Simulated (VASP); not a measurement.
# Al16N16F (a cell with a defect) in VASP: settings compared, part 2 of 2

VASP 6.6.1. The steps go on from the part before.

### Step 4. Single point, LDA

INCAR

```
PREC = Accurate ; ENCUT = 520
EDIFF = 1E-6 ; ISMEAR = -1
SIGMA = 0.01 ; LREAL = Auto
LASPH = T ; NELM = 120
ALGO = Normal ; ISIF = 2
LWAVE = F ; LCHARG = F
NELECT = 136.0 ; NBANDS = 90
GGA_COMPAT = F
```

KPOINTS

```
Automatic mesh
0
Gamma
  1 1 1
  0.25 0.25 0.25
```

POSCAR

```
Al16N16F
1.0
    6.2595139100      0.0000000600      0.0000000000
   -3.1297570100      5.4208980300      0.0000000000
    0.0000000000      0.0000000000     10.0348065900
Al N F
16 16 1
Direct
    0.3281075200      0.1649159900      0.2440373000
    0.1660445200      0.3310172800      0.5012532200
    0.3340228000      0.1674270900      0.7544998000
    0.1726194500      0.3460420000      1.0066655000
    0.3347526200      0.6676939500      0.2655234200
    0.1659550300      0.8363637600      0.5009218100
    0.3346784000      0.6677407800      0.7469378500
    0.1727151700      0.8299161100      1.0069126700
    0.8373801900      0.1649848000      0.2444387100
    0.6675852600      0.3347598700      0.4976672300
    0.8348478200      0.1674944900      0.7539745100
    0.6674791600      0.3350203500      1.0041057600
    0.8374463100      0.6742032300      0.2440657300
    0.6713399200      0.8363327700      0.5012582800
    0.8350106200      0.6683849600      0.7544963700
    0.6565100400      0.8298239400      1.0066847000
    0.3320232300      0.1683830400      0.4389384500
    0.1902789500      0.3765733400      0.1912930500
    0.3315971100      0.1690137800      0.9440548600
    0.1675368400      0.3299129500      0.6912773200
    0.3334573400      0.6688416300      0.4530478000
    0.1898097900      0.8129423000      0.1915487900
    0.3329140100      0.6696189500      0.9328477700
    0.1674640000      0.8348545200      0.6911665200
    0.8337995000      0.1686154100      0.4397699800
    0.6690773000      0.3333250300      0.1917408000
    0.8334017000      0.1688752800      0.9431865300
    0.6689548300      0.3333823100      0.6908789200
    0.8337588600      0.6702145600      0.4389564900
    0.6258547600      0.8119468900      0.1913066200
    0.8336701600      0.6709094400      0.9440593900
    0.6724153400      0.8347848700      0.6912597900
    0.0026474000     -0.0002808700      0.1868772200
```

Potentials or basis: VASP PAW LDA potentials, release 64 (Al, N, F).

Command:

```
cat potpaw_LDA.64/Al/POTCAR potpaw_LDA.64/N/POTCAR potpaw_LDA.64/F/POTCAR > POTCAR
mpirun -np 1 vasp_std > vasp.out
```

OUTCAR:

```text
PREC = Accurate
   ENCUT = 520
   EDIFF = 1E-6
   ISMEAR = -1
   LREAL = Auto
   LASPH = T
   NELM = 120
   ISIF = 2
   NELECT = 136.0

 ion  position               nearest neighbor table
   1  0.328  0.165  0.244-  33 1.86  26 1.92  17 1.96  18 1.98  22 1.99   8 2.99   4 3.00  12 3.03
                            13 3.07   9 3.07   6 3.13   5 3.13   2 3.13  10 3.14   5 3.14   9 3.19
   2  0.166  0.331  0.501-  17 1.89  21 1.89  25 1.90  20 1.91   5 2.99   7 3.07   6 3.10  14 3.10
                            11 3.11   3 3.11  10 3.13  10 3.13   9 3.13   1 3.13  14 3.16   6 3.16
   3  0.334  0.167  0.754-  20 1.89  19 1.90  24 1.91  28 1.92  12 3.09   2 3.11   6 3.11  15 3.12
                            11 3.12   8 3.12   7 3.13   7 3.13   4 3.13  11 3.13  15 3.14  10 3.15
   4  0.173  0.346  0.007-  18 1.86  23 1.90  19 1.93  27 1.95  33 2.61   9 3.00   1 3.00   8 3.03
                            16 3.03  12 3.13  11 3.13   5 3.13   3 3.13  12 3.13   7 3.14  16 3.23
   5  0.335  0.668  0.266-  22 1.74  30 1.74  18 1.75  21 1.88  14 2.99   6 2.99   2 2.99   4 3.13
                            16 3.13  13 3.13   1 3.13   8 3.13   9 3.14   9 3.14   1 3.14  13 3.14
   6  0.166  0.836  0.501-  21 1.88  17 1.90  29 1.91  24 1.91   5 2.99   7 3.07  14 3.10   2 3.10
                            15 3.11   3 3.11  10 3.13  10 3.13  13 3.13   1 3.13   2 3.16  14 3.16
   7  0.335  0.668  0.747-  23 1.87  24 1.90  32 1.91  20 1.91  14 3.07   2 3.07   6 3.07  11 3.13
                             3 3.13  15 3.13  15 3.13   3 3.13  11 3.13   4 3.14  16 3.14   8 3.15
   8  0.173  0.830  0.007-  22 1.86  23 1.89  31 1.94  19 1.94  33 2.58   1 2.99  13 3.00   4 3.03
                            16 3.03   3 3.12  15 3.13  12 3.13  12 3.13   5 3.13   7 3.15  16 3.23
   9  0.837  0.165  0.244-  33 1.88  26 1.90  25 1.96  18 2.00  30 2.00  16 3.00   4 3.00  12 3.04
[... 16 lines left out ...]
  18  0.190  0.377  0.191-   5 1.75   4 1.86   1 1.98   9 2.00
  19  0.332  0.169  0.944-   3 1.90  12 1.92   4 1.93   8 1.94
  20  0.168  0.330  0.691-   3 1.89   2 1.91  11 1.91   7 1.91
  21  0.333  0.669  0.453-   6 1.88   5 1.88   2 1.89  14 1.89
  22  0.190  0.813  0.192-   5 1.74   8 1.86   1 1.99  13 2.00
[... 8 lines left out ...]
  31  0.834  0.671  0.944-  15 1.90  12 1.92  16 1.93   8 1.94
  32  0.672  0.835  0.691-  15 1.89  14 1.91  11 1.91   7 1.91
  33  0.003  1.000  0.187-   1 1.86  13 1.86   9 1.88   8 2.58  16 2.61   4 2.61

  LATTYP: Found a hexagonal cell.
 ALAT       =     6.2595139100
 C/A-ratio  =     1.6031287308

  Lattice vectors:

 A1 = (   6.2595139100,   0.0000000600,   0.0000000000)
 A2 = (  -3.1297570100,   5.4208980300,   0.0000000000)
 A3 = (   0.0000000000,   0.0000000000,  10.0348065900)

Analysis of symmetry for initial positions (statically):
=====================================================================
 Subroutine PRICEL returns:
 Original cell was already a primitive cell.

 Routine SETGRP: Setting up the symmetry group for a
 hexagonal supercell.

 Subroutine GETGRP returns: Found  1 space group operations
 (whereof  1 operations were pure point group operations)
 out of a pool of 24 trial point group operations.

The static configuration has the point symmetry C_1 .

Analysis of symmetry for dynamics (positions and initial velocities):
=====================================================================
 Subroutine PRICEL returns:
 Original cell was already a primitive cell.

 Routine SETGRP: Setting up the symmetry group for a
 hexagonal supercell.

 Subroutine GETGRP returns: Found  1 space group operations
 (whereof  1 operations were pure point group operations)
 out of a pool of 24 trial point group operations.

The dynamic configuration has the point symmetry C_1 .

[... 125 lines left out ...]
   total plane-waves  NPLWV = 184320
   dimension x,y,z NGX =    48 NGY =   48 NGZ =   80
   dimension x,y,z NGXF=    96 NGYF=   96 NGZF=  160
   ions per type =              16  16   1
   NGX,Y,Z   is equivalent  to a cutoff of  12.75, 12.75, 13.25 a.u.
   NGXF,Y,Z  is equivalent  to a cutoff of  25.50, 25.50, 26.51 a.u.
 SYSTEM =  unknown system
   PREC   = accura    normal or accurate (medium, high low for compatibility)
   ISTART =      0    job   : 0-new  1-cont  2-samecut
   ICHARG =      2    charge: 1-file 2-atom 10-const
   ISPIN  =      1    spin polarized calculation?
   LNONCOLLINEAR =      F non collinear calculations
   LSORBIT =      F    spin-orbit coupling
   LASPH  =      T    aspherical Exc in radial PAW
   ENCUT  =  520.0 eV  38.22 Ry    6.18 a.u.  11.64 11.64 18.66*2*pi/ulx,y,z
   NELM   =    120;   NELMIN=  2; NELMDL= -5     # of ELM steps
   EDIFF  = 0.1E-05   stopping-criterion for ELM
   LREAL  =      T    real-space projection
   EDIFFG = 0.1E-04   stopping-criterion for IOM
   NSW    =      0    number of steps for IOM
   IBRION =     -1    ionic relax: 0-MD 1-quasi-New 2-CG
   NFREE  =      0    steps in history (QN), initial steepest desc. (CG)
   ISIF   =      2    stress and relaxation
   ISYM   =      2    0-nonsym 1-usesym 2-fastsym
   POTIM  = 0.5000    time-step for ionic-motion
   TEBEG  =    0.0;   TEEND  =   0.0 temperature during run
   PSTRESS=    0.0 pullay stress
   NELECT =     136.0000    total number of electrons
   NUPDOWN=      -1.0000    fix difference up-down
   EMIN   =  10.00;   EMAX   =-10.00  energy-range for DOS
   EFERMI =   0.00;   METHOD = LEGACY
   ISMEAR =    -1;   SIGMA  =   0.01  broadening in eV -4-tet -1-fermi 0-gaus
   EFERMI_NEDOS =   21; number of points for ismear=-14 and -15
   IALGO  =     38    algorithm
   IMIX   =      4    mixing-type and parameters
     AMIX     =   0.40;   BMIX     =  1.00
     AMIX_MAG =   1.60;   BMIX_MAG =  1.00
  volume/ion in A,a.u.               =      10.32        69.63
  Fermi-wavevector in a.u.,A,eV,Ry     =   1.205630  2.278311 19.776675  1.453545
  Thomas-Fermi vector in A             =   2.341321
   LORBIT       =      0    0 simple, 1 ext, 2 COOP (PROOUT), +10 PAW based schemes
   GGA     = CA    functional components
   LHFCALC =     F    Hartree Fock is set to
   AEXX    =    0.0000 exact exchange contribution
   IVDW    =     0    specifies the selected vdW correction
   LEPSILON=     F    determine dielectric tensor
   LRPA    =     F    only Hartree local field effects (RPA)
 non-spin polarized calculation
  energy-cutoff  :      520.00
  volume of cell :      340.50
 maximum number of plane-waves:      9148
 NGX is ok and might be reduce to    48

 number of electron     136.0000006 magnetization

 Free energy of the ion-electron system (eV)
  ---------------------------------------------------
  ext. energy  EPLUGINS =         0.00000000
  ---------------------------------------------------
  free energy    TOTEN  =      -257.87598718 eV

  energy without entropy =     -257.87598718  energy(sigma->0) =     -257.87598718

 E-fermi :   7.6470     XC(G=0): -11.3304

 val. band max:        7.4041734313   @ k =   0.2500   0.2500   0.2500
 cond. band min:      11.1284485055   @ k =   0.5000   0.2500   0.2500
 fundamental gap:      3.7242750742
 Fermi energy:         7.6470410109

 k-point     1 :       0.2500    0.2500    0.2500
  band No.  band energies     occupation
      1     -18.0988      2.00000
      2      -8.5623      2.00000
      3      -8.0502      2.00000
      4      -7.9513      2.00000
      5      -7.8805      2.00000
      6      -7.5216      2.00000
[... 487 lines left out ...]
     79      12.9171      0.00000
     80      13.0927      0.00000
 [bands above 80 left out]

------------------------ aborting loop because EDIFF is reached ----------------------------------------

  FORCE on cell =-STRESS in cart. coord.  units (eV):
  Direction    XX          YY          ZZ          XY          YZ          ZX
  --------------------------------------------------------------------------------------
  -------------------------------------------------------------------------------------
  Total       12.8524243     10.9685820     -1.0312480     -1.6200539     -0.0086451      0.0012911
  in kB       60.4748474     51.6107553     -4.8523582     -7.6228819     -0.0406779      0.0060750
  external PRESSURE =      35.7444148 kB  Pullay stress =       0.0000000 kB

 VOLUME and BASIS-vectors are now :
 -----------------------------------------------------------------------------
  energy-cutoff  :      520.00
  volume of cell :      340.50
      direct lattice vectors                 reciprocal lattice vectors
     6.259513910  0.000000060  0.000000000     0.159756813  0.092235641  0.000000000
    -3.129757010  5.420898030  0.000000000    -0.000000002  0.184471279  0.000000000
     0.000000000  0.000000000 10.034806590     0.000000000  0.000000000  0.099653141

 POSITION                                       TOTAL-FORCE (eV/Angst)
 -----------------------------------------------------------------------------------
      1.53765      0.89399      2.44887         0.019372     -0.058346     -0.007461
      0.00335      1.79441      5.02998        -0.107705      0.070653      0.006602
      1.56681      0.90761      7.57126         0.096831     -0.078258      0.006179
     -0.00251      1.87586      0.06689        -0.079886      0.044827      0.024089
      0.00567      3.61950      2.66448         0.056079     -0.034644     -0.104638
     -1.57882      4.53384      5.02665        -0.114286      0.061172      0.010970
[... 25 lines left out ...]
      1.59632      4.52528      6.93666        -0.175164      0.091270     -0.016769
     -3.11231      5.41938      1.87528        -0.353428      0.205619      0.117990
 -----------------------------------------------------------------------------------
    total drift:                                0.000182      0.005206      0.011722

  FREE ENERGIE OF THE ION-ELECTRON SYSTEM (eV)
  ---------------------------------------------------
  free  energy   TOTEN  =      -257.8759871755 eV

  energy  without entropy=     -257.8759871755  energy(sigma->0) =     -257.87598718
```

Wall time 6.3 min (1 thread of Intel Xeon 8481C, shared host); peak memory 0.4 GiB.

Results:

```
Free energy   : -257.8760 eV
Largest force : 0.426 eV/Å
```

Forces in eV/Å, atoms in the order of the input:
```
Al   0.019 -0.058 -0.007
Al  -0.108  0.071  0.007
Al   0.097 -0.078  0.006
Al  -0.080  0.045  0.024
Al   0.056 -0.035 -0.105
Al  -0.114  0.061  0.011
Al   0.097 -0.059  0.037
Al  -0.091  0.052  0.060
Al   0.262 -0.151 -0.022
Al  -0.124  0.067  0.005
Al   0.109 -0.064  0.011
Al  -0.107  0.061  0.016
Al   0.064  0.018 -0.011
Al  -0.121  0.058  0.006
Al   0.113 -0.048  0.008
Al  -0.078  0.042  0.022
N    0.154 -0.089  0.036
N   -0.104 -0.149  0.011
N    0.173 -0.076 -0.038
N   -0.165  0.111 -0.019
N    0.161 -0.090 -0.053
N   -0.033  0.012 -0.067
N    0.149 -0.086  0.020
N   -0.174  0.106 -0.011
N    0.189 -0.114 -0.060
N   -0.196  0.113 -0.052
N    0.154 -0.081  0.062
N   -0.159  0.094  0.000
N    0.170 -0.081  0.033
N    0.074  0.165  0.009
N    0.141 -0.113 -0.039
N   -0.175  0.091 -0.017
F   -0.353  0.206  0.118
```

Levels at points of the mesh, in eV from the Fermi level:
| k point | band 66 | band 67 | band 68 | band 69 | band 70 | band 71 |
| --- | --- | --- | --- | --- | --- | --- |
| (0.25, 0.25, 0.25) | -1.81 | -1.10 | -0.24 | 3.53 | 4.04 | 4.09 |

Caveat: the k points lie up to 0.58 Å⁻¹ apart; the cell carries a net charge on a neutralising background, which shifts energy and pressure; the cell is charged against a uniform background, so pressure and absolute levels hang on convention.
